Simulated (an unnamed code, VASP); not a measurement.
Two plane-wave programs on SiS2

INCAR

```
SYSTEM = SiS2
PREC = Accurate ; ENCUT = 520
EDIFF = 1E-7 ; ISMEAR = -1
SIGMA = 0.02 ; LREAL = .False.
LASPH = .True. ; NELM = 100
ALGO = Normal ; ISIF = 2
LWAVE = .False. ; LCHARG = .False.
GGA = PE ; NBANDS = 15
```

KPOINTS

```
regular mesh
0
Gamma
  10 10 10
  0 0 0
```

POSCAR

```
SiS2
1.0
    1.6979603040      0.9803178386      6.0099436710
   -1.6979603040      0.9803178386      6.0099436710
    0.0000000000     -1.9606356771      6.0099436710
Si S
1 2
Direct
   -0.0000132177     -0.0000132177     -0.0000132177
    0.4141211953      0.4141211953      0.4141211953
    0.2525586891      0.2525586891      0.2525586891
```

Input for the unnamed code:

```yaml
crystal:
  lattice:
    - [1.697960304, 0.9803178386, 6.009943671]
    - [-1.697960304, 0.9803178386, 6.009943671]
    - [0.0, -1.9606356771, 6.009943671]
  atoms:
    - { symbol: Si, position: [-1.32177e-05, -1.32177e-05, -1.32177e-05] }
    - { symbol: S, position: [0.4141211953, 0.4141211953, 0.4141211953] }
    - { symbol: S, position: [0.2525586891, 0.2525586891, 0.2525586891] }
kpoints:
  mp_grid: { grid: [10, 10, 10] }
  band_path:
    path:
      - [0.0, 0.0, 0.0]
      - [-0.5, -0.5, -0.5]
      - [-0.5, -0.1826791076, -0.8173208924]
      - [-0.1826791076, 0.1826791076, -0.5]
      - [0.0, 0.0, -0.5]
      - [0.0, 0.3413395538, -0.3413395538]
      - [-0.3413395538, 0.0, -0.6586604462]
      - [-0.5, 0.0, -0.5]
      - [0.2, 0.2, -0.3]
    npoints: 1
hamiltonian:
  xc: pbe
scf:
  occupations: { method: fermi_dirac, width: 0.02 }
  n_extra_bands: 4
output:
  forces: true
  stress: true
  eigenvalues: true
```

Change from the starting cell: biaxial_xy strain +5.2%.

Alike in both runs: task single point; functional PBE; k mesh 10 × 10 × 10; occupations fermi-dirac, width 0.02 eV; no spin polarisation.

|  | VASP | unnamed code |
| --- | --- | --- |
| version | VASP 6.6.1 | unnamed code |
| potentials or method | VASP PAW PBE potentials, release 64 (Si, S) | plane waves, PAW |
| plane-wave cutoff (eV) | 520 | 420 |
| valence electrons in the cell | 16 | 16 |

```csv
,VASP,unnamed code,unnamed code less VASP
pressure (GPa),-5.8,-5.7,+0.16
"traceless stress, the component that is largest in VASP (GPa)",7.16,7.21,+0.051
rms of the force components (eV/Å),0.042,0.053,+0.0107
```

Atom by atom the forces differ by 0.011 eV/Å (rms over components). With one functional, cell and mesh, what is left measures potentials, basis and numerics.
